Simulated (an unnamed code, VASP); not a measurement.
# LaTlO2 in VASP and in the unnamed code

```
CELL_PARAMETERS angstrom
-2.56603 2.56603 5.89151
2.56603 -2.56603 5.89151
2.56603 2.56603 -5.89151
ATOMIC_POSITIONS crystal
Tl 0.75000 0.25000 0.50000
Tl 0.00000 0.00000 0.00000
O 0.45204 0.95204 0.50000
O 0.70204 0.70204 0.00000
O 0.04796 0.54796 0.50000
O 0.29796 0.29796 0.00000
La 0.25000 0.75000 0.50000
La 0.50000 0.50000 0.00000
```

Alike in both runs: task single point; functional PBE; k mesh 6 × 6 × 6; no spin polarisation.

```csv
,VASP,unnamed code
version,VASP 6.6.1,unnamed code
potentials or method,"VASP PAW PBE potentials, release 64 (Tl_d, O, La)","plane waves, PAW"
plane-wave cutoff (eV),520,420
occupations,"gaussian, width 0.01 eV",fixed
valence electrons in the cell,72,72
```

VASP gave:

* gap on the k mesh at the Fermi level (eV): 1.03
* pressure (GPa): -0.2

Question: Estimate the unnamed code's values.

Answer: gap on the k mesh at the Fermi level (eV): 1.01; pressure (GPa): 0.0.

Spin-orbit coupling is off throughout.

How long it took:

|  | VASP | unnamed code |
| --- | --- | --- |
| wall time | not given | 5.8 s |
| run on | 1 core | 2 threads |
| processor | virtual AMD Turin | Arm Neoverse V2 |
| launch command | `mpirun -np 1 vasp_std > vasp.out` | `dft run input.yaml --threads 2 --pin off --max-ram 3686MiB --backend cpu --events-out ev --progress --plain --runs-dir out` |

Each run was timed once on a shared host, so it is rough. A run may also have computed things that aren't shown. The unnamed code was a development build. These times show the scale of the cost.
